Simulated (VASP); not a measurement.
A run of VASP 6.6.1:

File INCAR:

```
ALGO     = Normal         # electronic algorithm
EDIFF    = 1E-6           # SCF threshold, eV
ENCUT    = 520            # plane-wave cutoff, eV
GGA      = PE             # functional
ISIF     = 2              # what is computed and relaxed
ISMEAR   = 0              # smearing method
IVDW     = 12             # dispersion correction
LASPH    = T              # aspherical terms in the spheres
LCHARG   = F              # write CHGCAR
LREAL    = Auto         
LWAVE    = F              # write WAVECAR
NBANDS   = 78             # bands
NELM     = 60             # most SCF steps
PREC     = Accurate       # precision mode
SIGMA    = 0.1            # smearing width, eV
```

Contents of KPOINTS:

```
k-points
0
Gamma
  4 4 2
```

POSCAR

```
H6C2SO
1.0
    5.2390000000      0.0000000000      0.0000000000
    0.0000000000      6.7581000000      0.0000000000
   -0.9440546287      0.0000000000     11.2299886473
H C S O
24 8 4 4
Direct
    0.2376000000      0.9262800000      0.0355400000
    0.7624000000      0.4262800000      0.4644600000
    0.7624000000      0.0737200000      0.9644600000
    0.2376000000      0.5737200000      0.5355400000
    0.2558000000      0.8105200000      0.1779600000
    0.7442000000      0.3105200000      0.3220400000
    0.7442000000      0.1894800000      0.8220400000
    0.2558000000      0.6894800000      0.6779600000
    0.5219000000      0.9532800000      0.1362400000
    0.4781000000      0.4532800000      0.3637600000
    0.4781000000      0.0467200000      0.8637600000
    0.5219000000      0.5467200000      0.6362400000
    0.2133000000      0.2925500000      0.0022800000
    0.7867000000      0.7925500000      0.4977200000
    0.7867000000      0.7074500000      0.9977200000
    0.2133000000      0.2074500000      0.5022800000
    0.2175000000      0.4697600000      0.1215400000
    0.7825000000      0.9697600000      0.3784600000
    0.7825000000      0.5302400000      0.8784600000
    0.2175000000      0.0302400000      0.6215400000
    0.4992000000      0.3258300000      0.0998900000
    0.5008000000      0.8258300000      0.4001100000
    0.5008000000      0.6741700000      0.9001100000
    0.4992000000      0.1741700000      0.5998900000
    0.3174000000      0.9336300000      0.1269500000
    0.6826000000      0.4336300000      0.3730500000
    0.6826000000      0.0663700000      0.8730500000
    0.3174000000      0.5663700000      0.6269500000
    0.2937000000      0.3290500000      0.0917500000
    0.7063000000      0.8290500000      0.4082500000
    0.7063000000      0.6709500000      0.9082500000
    0.2937000000      0.1709500000      0.5917500000
    0.1799000000      0.1534000000      0.1936000000
    0.8201000000      0.6534000000      0.3064000000
    0.8201000000      0.8466000000      0.8064000000
    0.1799000000      0.3466000000      0.6936000000
    0.8964000000      0.1331000000      0.1675700000
    0.1036000000      0.6331000000      0.3324300000
    0.1036000000      0.8669000000      0.8324300000
    0.8964000000      0.3669000000      0.6675700000
```

Potentials or basis: VASP PAW PBE potentials, release 64 (H, C, S, O).

The run is started by

```console
$ cat potpaw_PBE.64/H/POTCAR potpaw_PBE.64/C/POTCAR potpaw_PBE.64/S/POTCAR potpaw_PBE.64/O/POTCAR > POTCAR
$ mpirun -np 1 vasp_std > vasp.out
```

Hardware: 1 thread of Intel(R) Xeon(R) Platinum 8259CL CPU @ 2.50GHz (Skylake/Cascade Lake), on a shared host.

Task: How long does it take, and how much memory?

Result: It took 12 min on 1 thread of Intel(R) Xeon(R) Platinum 8259CL CPU @ 2.50GHz (Skylake/Cascade Lake), on a shared host, peak memory 0.64 GiB. Counts: scf iterations 16, k points 18.
